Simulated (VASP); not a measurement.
# SiC in VASP: further runs

Runs on SiC. Level: LDA. Tasks: single point.

Program: VASP 6.6.1. These are calculated values, not measurements. Logs are shortened: lines on timing, memory, paths and dates and some standing lists are left out, and cuts for length are marked.

## (1) The cell of the first run

The structure is trigonal, space group R3m (No. 160). The conventional cell has a = 3.061 Å, b = 3.061 Å, c = 7.498 Å, α = 90.00°, β = 90.00°, γ = 120.00°. Within 2.5 Å of Si (site symmetry 3m) lie 4 C at 1.86 to 1.88 Å. C (site symmetry 3m) has 4 Si at 1.86 to 1.88 Å within 2.5 Å.

## (2) Single point, LDA (atom 1 moved by [-0.01, -0.01, -0.01] A)

Input file INCAR:

```
PREC = Accurate
ENCUT = 600
EDIFF = 1E-6
ISMEAR = 0
SIGMA = 0.01
LREAL = False
LASPH = True
NELM = 120
ALGO = Normal
ISIF = 2
LWAVE = False
LCHARG = False
NBANDS = 11
GGA_COMPAT = False
```

Input file KPOINTS:

```
Automatic mesh
0
Gamma
  8 8 8
```

Input file POSCAR:

```
SiC
1.0
    0.0000000000      2.1644853731      2.1644853731
    2.1644853731      0.0000000000      2.1644853731
    2.1644853731      2.1644853731      0.0000000000
Si C
1 1
Direct
   -0.0023100179     -0.0023100179     -0.0023100179
    0.7500000000      0.7500000000      0.7500000000
```

Potentials or basis: VASP PAW LDA potentials, release 64 (Si, C).

Launch:

```sh
$ cat potpaw_LDA.64/Si/POTCAR potpaw_LDA.64/C/POTCAR > POTCAR
$ mpirun -np 1 vasp_std > vasp.out
```

OUTCAR:

```text
PREC = Accurate
   ENCUT = 600
   EDIFF = 1E-6
   ISMEAR = 0
   LREAL = False
   LASPH = True
   NELM = 120
   ISIF = 2

 ion  position               nearest neighbor table
   1  0.998  0.998  0.998-   2 1.86   2 1.88   2 1.88   2 1.88
   2  0.750  0.750  0.750-   1 1.86   1 1.88   1 1.88   1 1.88

  LATTYP: Found a face centered cubic cell.
 ALAT       =     4.3289707462

  Lattice vectors:

 A1 = (   0.0000000000,   2.1644853731,   2.1644853731)
 A2 = (   2.1644853731,   0.0000000000,   2.1644853731)
 A3 = (   2.1644853731,   2.1644853731,   0.0000000000)

Analysis of symmetry for initial positions (statically):
=====================================================================
 Subroutine PRICEL returns:
 Original cell was already a primitive cell.

 Routine SETGRP: Setting up the symmetry group for a
 face centered cubic supercell.

 Subroutine GETGRP returns: Found  6 space group operations
 (whereof  6 operations were pure point group operations)
 out of a pool of 48 trial point group operations.

The static configuration has the point symmetry C_3v.

Analysis of symmetry for dynamics (positions and initial velocities):
=====================================================================
 Subroutine PRICEL returns:
 Original cell was already a primitive cell.

 Routine SETGRP: Setting up the symmetry group for a
 face centered cubic supercell.

 Subroutine GETGRP returns: Found  6 space group operations
 (whereof  6 operations were pure point group operations)
 out of a pool of 48 trial point group operations.

The dynamic configuration has the point symmetry C_3v.

 Subroutine INISYM returns: Found  6 space group operations
 (whereof  6 operations are pure point group operations),
 and found     1 'primitive' translations

----------------------------------------------------------------------------------------

                                     Primitive cell

  volume of cell :      20.2812

  direct lattice vectors                    reciprocal lattice vectors
     0.000000000  2.164485373  2.164485373    -0.231001792  0.231001792  0.231001792
     2.164485373  0.000000000  2.164485373     0.231001792 -0.231001792  0.231001792
     2.164485373  2.164485373  0.000000000     0.231001792  0.231001792 -0.231001792

  length of vectors
     3.061044570  3.061044570  3.061044570     0.400106840  0.400106840  0.400106840

  position of ions in fractional coordinates (direct lattice)
     0.997689982  0.997689982  0.997689982
     0.750000000  0.750000000  0.750000000

  ion indices of the primitive-cell ions
   primitive index   ion index
[... 83 lines left out ...]
   TEBEG  =    0.0;   TEEND  =   0.0 temperature during run
   PSTRESS=    0.0 pullay stress
   NELECT =       8.0000    total number of electrons
   NUPDOWN=      -1.0000    fix difference up-down
   EMIN   =  10.00;   EMAX   =-10.00  energy-range for DOS
   EFERMI =   0.00;   METHOD = LEGACY
   ISMEAR =     0;   SIGMA  =   0.01  broadening in eV -4-tet -1-fermi 0-gaus
   EFERMI_NEDOS =   21; number of points for ismear=-14 and -15
   IALGO  =     38    algorithm
   IMIX   =      4    mixing-type and parameters
     AMIX     =   0.40;   BMIX     =  1.00
     AMIX_MAG =   1.60;   BMIX_MAG =  1.00
  volume/ion in A,a.u.               =      10.14        68.43
  Fermi-wavevector in a.u.,A,eV,Ry     =   1.200623  2.268849 19.612754  1.441497
  Thomas-Fermi vector in A             =   2.336454
   LORBIT       =      0    0 simple, 1 ext, 2 COOP (PROOUT), +10 PAW based schemes
   GGA     = CA    functional components
   LHFCALC =     F    Hartree Fock is set to
   AEXX    =    0.0000 exact exchange contribution
   IVDW    =     0    specifies the selected vdW correction
   LEPSILON=     F    determine dielectric tensor
   LRPA    =     F    only Hartree local field effects (RPA)
 non-spin polarized calculation
 Gauss-broadening in eV      SIGMA  =   0.01
  energy-cutoff  :      600.00
  volume of cell :       20.28
 maximum number of plane-waves:       700
   NGX = 13   NGY = 13   NGZ = 13

 number of electron       8.0000000 magnetization

 Free energy of the ion-electron system (eV)
  ---------------------------------------------------
  ext. energy  EPLUGINS =         0.00000000
  ---------------------------------------------------
  free energy    TOTEN  =       -16.64050237 eV

  energy without entropy =      -16.64050237  energy(sigma->0) =      -16.64050237

 E-fermi :   8.4899     XC(G=0): -11.6419

 val. band max:        8.3390562656   @ k =   0.0000   0.0000   0.0000
 cond. band min:       9.5775639422   @ k =   0.5000   0.5000   0.0000
 fundamental gap:      1.2385076765
 Fermi energy:         8.4898751501

 k-point     1 :       0.0000    0.0000    0.0000
  band No.  band energies     occupation
      1      -7.1823      2.00000
      2       8.1952      2.00000
      3       8.3391      2.00000
      4       8.3391      2.00000
      5      14.8179      0.00000
      6      15.6016      0.00000
      7      15.6016      0.00000
      8      15.6636      0.00000
      9      22.8669      0.00000
     10      22.8669      0.00000
     11      24.7733      0.00000
[... 309 lines left out ...]
 k-point    24 :       0.1250    0.1250    0.3750
  band No.  band energies     occupation
      1      -5.2760      2.00000
      2       3.1498      2.00000
      3       5.9436      2.00000
      4       7.7590      2.00000
      5      14.8932      0.00000
      6      15.9381      0.00000
      7      16.2240      0.00000
      8      17.9399      0.00000
      9      20.3652      0.00000
     10      23.2256      0.00000
     11      25.7061      0.00000

 [... further k-points ...]

------------------------ aborting loop because EDIFF is reached ----------------------------------------

  FORCE on cell =-STRESS in cart. coord.  units (eV):
  Direction    XX          YY          ZZ          XY          YZ          ZX
  --------------------------------------------------------------------------------------
  -------------------------------------------------------------------------------------
  Total        0.0383358      0.0383358      0.0383358      0.0911407      0.0911407      0.0911407
  in kB        3.0284551      3.0284551      3.0284551      7.1999382      7.1999382      7.1999382
  external PRESSURE =       3.0284551 kB  Pullay stress =       0.0000000 kB

 VOLUME and BASIS-vectors are now :
 -----------------------------------------------------------------------------
  energy-cutoff  :      600.00
  volume of cell :       20.28
      direct lattice vectors                 reciprocal lattice vectors
     0.000000000  2.164485373  2.164485373    -0.231001792  0.231001792  0.231001792
     2.164485373  0.000000000  2.164485373     0.231001792 -0.231001792  0.231001792
     2.164485373  2.164485373  0.000000000     0.231001792  0.231001792 -0.231001792

 POSITION                                       TOTAL-FORCE (eV/Angst)
 -----------------------------------------------------------------------------------
      4.31897      4.31897      4.31897         0.204080      0.204080      0.204080
      3.24673      3.24673      3.24673        -0.204080     -0.204080     -0.204080
 -----------------------------------------------------------------------------------
    total drift:                                0.000060      0.000060      0.000060

  FREE ENERGIE OF THE ION-ELECTRON SYSTEM (eV)
  ---------------------------------------------------
  free  energy   TOTEN  =       -16.6405023656 eV

  energy  without entropy=      -16.6405023656  energy(sigma->0) =      -16.64050237
```

OSZICAR:

```text
N       E                     dE             d eps       ncg     rms          rms(c)
DAV:   1     0.414087477782E+01    0.41409E+01   -0.42497E+03  1470   0.688E+02
DAV:   2    -0.180327928196E+02   -0.22174E+02   -0.21233E+02  1795   0.118E+02
DAV:   3    -0.187346856717E+02   -0.70189E+00   -0.70035E+00  1756   0.176E+01
DAV:   4    -0.187376768057E+02   -0.29911E-02   -0.29909E-02  1630   0.146E+00
DAV:   5    -0.187376916869E+02   -0.14881E-04   -0.14881E-04  1759   0.959E-02    0.928E+00
DAV:   6    -0.167365332096E+02    0.20012E+01   -0.72663E+00  1619   0.120E+01    0.409E+00
DAV:   7    -0.166615896089E+02    0.74944E-01   -0.40294E-01  1718   0.366E+00    0.182E+00
DAV:   8    -0.166409014886E+02    0.20688E-01   -0.26760E-02  1652   0.989E-01    0.183E-01
DAV:   9    -0.166404880266E+02    0.41346E-03   -0.19712E-03  1767   0.242E-01    0.984E-02
DAV:  10    -0.166405019420E+02   -0.13915E-04   -0.12472E-04  1589   0.695E-02    0.336E-02
DAV:  11    -0.166405023656E+02   -0.42364E-06   -0.33191E-06  1739   0.113E-02
   1 F= -.16640502E+02 E0= -.16640502E+02  d E =-.360663-103
```

stdout:

```text
POSCAR found type information on POSCAR SiC
 POSCAR found :  2 types and       2 ions
 scaLAPACK will be used
 LDA part: xc-table for (Slater(with rela. corr.)+CA(PZ))
 , standard interpolation
 POSCAR, INCAR and KPOINTS ok, starting setup
 FFT: planning ... GRIDC
 FFT: planning ... GRID_SOFT
 FFT: planning ... GRID
 WAVECAR not read
 entering main loop
```

Run time: 10 s. Hardware: 1 thread of Intel Xeon (Emerald Rapids), shared host; peak memory 0.13 GiB.

Results:

| Quantity | Value |
| --- | --- |
| Free energy | -16.6405 eV |
| Pressure | 0.3 GPa |
| Largest force | 0.353 eV/Å |
| Band gap on the k mesh | 1.24 eV (least direct gap 4.49 eV) |

Forces on the atoms (eV/Å):
```
Si   0.204  0.204  0.204
C   -0.204 -0.204 -0.204
```

Stress tensor (GPa, compression positive):
```
0.30 0.72 0.72
0.72 0.30 0.72
0.72 0.72 0.30
```

Levels at points of the mesh, in eV from the valence-band top:
```tsv
k point	band 2	band 3	band 4	band 5	band 6	band 7
(0.00, 0.00, 0.00)	-0.14	0.00	0.00	6.48	7.26	7.26
(0.50, 0.00, 0.00)	-8.70	-1.18	-1.05	5.52	7.08	7.23
(0.50, 0.50, 0.50)	-8.77	-1.08	-1.08	5.52	7.19	7.19
(0.50, 0.50, 0.00)	-7.92	-3.30	-3.26	1.24	4.21	14.01
```

Caveat: the cell differs from its parent crystal (atom 1 moved by [-0.01, -0.01, -0.01] A).

## (3) Single point, LDA (z stretched by +0.5 %, x and y held)

Input file INCAR:

```
SYSTEM = SiC
PREC = Accurate
ENCUT = 600
EDIFF = 1E-6
ISMEAR = 0
SIGMA = 0.01
LREAL = .False.
LASPH = .True.
NELM = 120
ALGO = Normal
ISIF = 2
LWAVE = .False.
LCHARG = .True.
LELF = .True.
LVHAR = .True.
NBANDS = 11
GGA_COMPAT = .False.
```

Input file KPOINTS:

```
regular mesh
0
Gamma
  8 8 8
  0 0 0
```

Input file POSCAR:

```
SiC
1.0
    0.0000000000      2.1644853731      2.1753077999
    2.1644853731      0.0000000000      2.1753077999
    2.1644853731      2.1644853731      0.0000000000
Si C
1 1
Direct
    0.0000000000      0.0000000000      0.0000000000
    0.7500000000      0.7500000000      0.7500000000
```

Potentials or basis: VASP PAW LDA potentials, release 64 (Si, C).

Launch:

```sh
$ cat potpaw_LDA.64/Si/POTCAR potpaw_LDA.64/C/POTCAR > POTCAR
$ mpirun -np 1 vasp_std > vasp.out
```

Run time: 9.6 s. Hardware: 1 thread of Intel Xeon 8481C, shared host; peak memory 0.14 GiB.

It converged, with:

* Free energy: -16.6432 eV
* Pressure: -0.9 GPa
* Band gap on the k mesh: 1.26 eV (least direct gap 4.51 eV)

Stress tensor (GPa, compression positive):
```
-0.44  0.00  0.00
 0.00 -0.44  0.00
 0.00  0.00 -1.75
```

Levels at points of the mesh, in eV from the valence-band top:
```
           k point  band 1  band 2  band 3  band 4  band 5  band 6  band 7  band 8
(0.00, 0.00, 0.00)  -15.45   -0.03    0.00    0.00    6.46    7.28    7.28    7.29
(0.50, 0.00, 0.00)  -11.77   -8.65   -1.10   -1.04    5.51    7.14    7.22    9.99
(0.50, 0.50, 0.00)  -10.30   -7.91   -3.20   -3.20    1.31    4.29   14.00   14.00
(0.50, 0.00, 0.50)  -10.26   -7.85   -3.26   -3.25    1.26    4.20   13.90   14.06
```

Caveat: the cell differs from its parent crystal (z stretched by +0.5 %, x and y held).

## (4) Single point, LDA (equal xy, yz and zx engineering shears of -0.5 %)

Input file INCAR:

```
PREC = Accurate ; ENCUT = 600
EDIFF = 1E-6 ; ISMEAR = 0
SIGMA = 0.01 ; LREAL = False
LASPH = True ; NELM = 120
ALGO = Normal ; ISIF = 2
LWAVE = False ; LCHARG = False
NBANDS = 11 ; GGA_COMPAT = False
```

Input file KPOINTS:

```
regular mesh
0
Gamma
  8 8 8
```

Input file POSCAR:

```
SiC
1.0
   -0.0108224269      2.1590741596      2.1590741596
    2.1590741596     -0.0108224269      2.1590741596
    2.1590741596      2.1590741596     -0.0108224269
Si C
1 1
Direct
    0.0002590393      0.0002590393      0.0002590393
    0.7497409607      0.7497409607      0.7497409607
```

Launch:

```sh
$ cat potpaw_LDA.64/Si/POTCAR potpaw_LDA.64/C/POTCAR > POTCAR
$ mpirun -np 1 vasp_std > vasp.out
```

It took 7.9 s on 1 thread of Intel Xeon 8481C, shared host; peak memory 0.13 GiB.

The run converged. Its results:

| Property | Result |
| --- | --- |
| Free energy | -16.6423 eV |
| Pressure | 0.3 GPa |
| Band gap on the k mesh | 1.23 eV (least direct gap 4.47 eV) |

Stress tensor (GPa, compression positive):
```
0.28 1.26 1.26
1.26 0.28 1.26
1.26 1.26 0.28
```

Levels at points of the mesh, in eV from the valence-band top:
```csv
k point,band 1,band 2,band 3,band 4,band 5,band 6,band 7,band 8
"(0.00, 0.00, 0.00)",-15.52,-0.08,-0.08,0.00,6.46,7.23,7.23,7.41
"(0.50, 0.00, 0.00)",-11.85,-8.73,-1.11,-1.07,5.56,7.14,7.22,9.99
"(0.50, 0.50, 0.00)",-10.33,-7.93,-3.33,-3.24,1.23,4.21,13.99,14.01
"(0.50, 0.50, 0.50)",-11.77,-8.69,-1.16,-1.16,5.41,7.09,7.09,9.94
```

Caveat: the cell differs from its parent crystal (equal xy, yz and zx engineering shears of -0.5 %).

## (5) Overview

```tsv
cell	gap on the mesh (eV)	pressure (GPa)
a = 3.061 Å, angles 60.0°, 2 atoms, atomic positions A	1.24	0.3
a = 3.069, b = 3.069, c = 3.061 Å, angles 60.1, 60.1, 59.8°, 2 atoms, atomic positions B	1.26	-0.9
a = 3.053 Å, angles 60.3°, 2 atoms, atomic positions C	1.23	0.3
```

Alike in all rows: task single point; level LDA; potentials or basis VASP PAW LDA potentials, release 64 (Si, C); no spin polarisation; k mesh 8 × 8 × 8; cutoff (eV) 600; smearing gaussian 0.01 eV.

Total energies depend on the potentials used, so only differences within one code and one set of settings carry meaning.
